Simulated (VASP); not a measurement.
Crystal: Zn3SnO.

```
Zn Sn O
1.0
     9.35891    0.00000    0.00000
     0.00000    3.25736    0.00000
     0.00000    0.00000    5.31230
Zn Sn O
6 2 2
Direct
  0.08300 0.50000 0.28360
  0.91700 0.50000 0.71640
  0.41700 0.50000 0.28360
  0.58300 0.50000 0.71640
  0.25000 0.00000 0.86400
  0.75000 0.00000 0.13600
  0.25000 0.50000 0.07440
  0.75000 0.50000 0.92560
  0.00000 0.00000 0.50000
  0.50000 0.00000 0.50000
```

The cell was built from a structure type or drawn by symmetry, and may not be a known phase.

* Program: VASP 6.6.1
* Task: relaxation of cell and atoms
* Functional: PBE
* Potentials or basis: VASP PAW PBE potentials, release 64 (Zn, Sn_d, O)
* Cutoff: 600 eV
* k mesh: 2 × 4 × 2
* Occupations: gaussian, width 0.15 eV
* Spin: no spin polarisation

At the start: pressure 74.5 GPa; volume 16.19 Å³/atom.

**Question.** Where does the relaxation end?

**Answer.** Over 36 steps the energy falls by 2479.6 meV/atom and the volume is 18.35 Å³/atom (+13.3 %); space group Pmma (No. 51, to 0.1 Å) before and after.

The path:
| step | energy change (eV) | largest force (eV/Å) | pressure (GPa) | volume (Å³) |
| --- | --- | --- | --- | --- |
| 1 | 0.0000 | 16.2416 | 74.50 | 161.95 |
| 2 | -11.0762 | 8.6003 | -3.65 | 410.21 |
| 3 | -21.8529 | 2.4503 | -0.85 | 250.52 |
| 4 | -21.9987 | 2.2959 | -0.21 | 245.60 |
| 5 | -22.2134 | 2.1737 | 2.54 | 229.58 |
| 6 | -22.2127 | 2.0875 | 2.22 | 231.09 |
| 7 | -22.9345 | 0.3517 | -3.08 | 243.56 |
| 8 | -22.9487 | 0.5113 | -2.60 | 241.88 |
| 9 | -23.1759 | 0.5444 | -1.52 | 232.02 |
| 10 | -23.2909 | 0.7389 | 0.02 | 221.61 |
| 11 | -23.2962 | 0.8604 | 0.51 | 218.84 |
| 12 | -23.4648 | 0.7248 | 0.69 | 214.80 |
| 13 | -23.6242 | 1.0920 | 1.04 | 207.48 |
| 14 | -23.6678 | 1.6792 | 2.96 | 192.27 |
| 15 | -23.7166 | 1.6711 | 2.91 | 191.73 |
| 16 | -23.8508 | 1.5885 | 2.86 | 190.04 |
| 17 | -24.0337 | 1.6007 | 3.06 | 186.45 |
| 18 | -24.0290 | 1.5263 | 4.94 | 178.50 |
| 19 | -24.2366 | 1.1230 | 2.90 | 181.19 |
| 20 | -24.4710 | 0.6043 | -2.00 | 189.34 |
| 21 | -24.5255 | 0.5599 | -1.69 | 187.87 |
| 22 | -24.6501 | 0.3863 | -0.61 | 183.47 |
| 23 | -24.6290 | 0.4871 | 2.35 | 174.66 |
| 24 | -24.6956 | 0.1358 | 0.39 | 179.97 |
| 25 | -24.6975 | 0.1069 | 0.67 | 179.07 |
| 26 | -24.7060 | 0.1344 | 0.28 | 180.04 |
| 27 | -24.7091 | 0.1684 | -0.17 | 181.22 |
| 28 | -24.7147 | 0.1330 | -0.09 | 181.26 |
| 29 | -24.7229 | 0.1700 | 0.16 | 181.40 |
| 30 | -24.7290 | 0.1754 | 0.11 | 181.73 |
| 31 | -24.7454 | 0.1783 | -0.06 | 182.70 |
| 32 | -24.7622 | 0.2235 | -0.43 | 184.62 |
| 33 | -24.7750 | 0.1651 | -0.24 | 184.03 |
| 34 | -24.7912 | 0.0946 | 0.28 | 182.27 |
| 35 | -24.7953 | 0.0806 | -0.08 | 183.12 |
| 36 | -24.7957 | 0.0744 | -0.24 | 183.49 |

Final structure:
```cif
data_structure
_symmetry_space_group_name_H-M 'P 1'
_symmetry_Int_Tables_number 1
_cell_length_a 8.6160
_cell_length_b 2.9749
_cell_length_c 7.1587
_cell_angle_alpha 90.000
_cell_angle_beta 90.000
_cell_angle_gamma 90.000
_cell_volume 183.49
loop_
_atom_site_label
_atom_site_type_symbol
_atom_site_fract_x
_atom_site_fract_y
_atom_site_fract_z
_atom_site_occupancy
Zn1 Zn 0.01462 0.50000 0.28911 1
Zn2 Zn 0.98538 0.50000 0.71089 1
Zn3 Zn 0.48538 0.50000 0.28911 1
Zn4 Zn 0.51462 0.50000 0.71089 1
Zn5 Zn 0.25000 0.00000 0.64857 1
Zn6 Zn 0.75000 0.00000 0.35143 1
Sn1 Sn 0.25000 0.50000 0.04036 1
Sn2 Sn 0.75000 0.50000 0.95964 1
O1 O 0.00000 0.00000 0.50000 1
O2 O 0.50000 0.00000 0.50000 1
```

Caveat: the k points lie up to 0.53 Å⁻¹ apart in the final cell, too coarse for converged energies and pressures of a metal; a cell axis changed by over 15 % at a fixed basis, so the end point is rough; the relaxation stopped at a loose force limit of 0.08 eV/Å, so its end isn't a converged minimum.

Cost: the PBE cell relaxation behind this (10 atoms in its input) took 47 min on one MPI rank of Intel Xeon 6975P-C (Granite Rapids). Launch command: `mpirun -np 1 vasp_std > vasp.out`. The host was shared, so the time is rough.
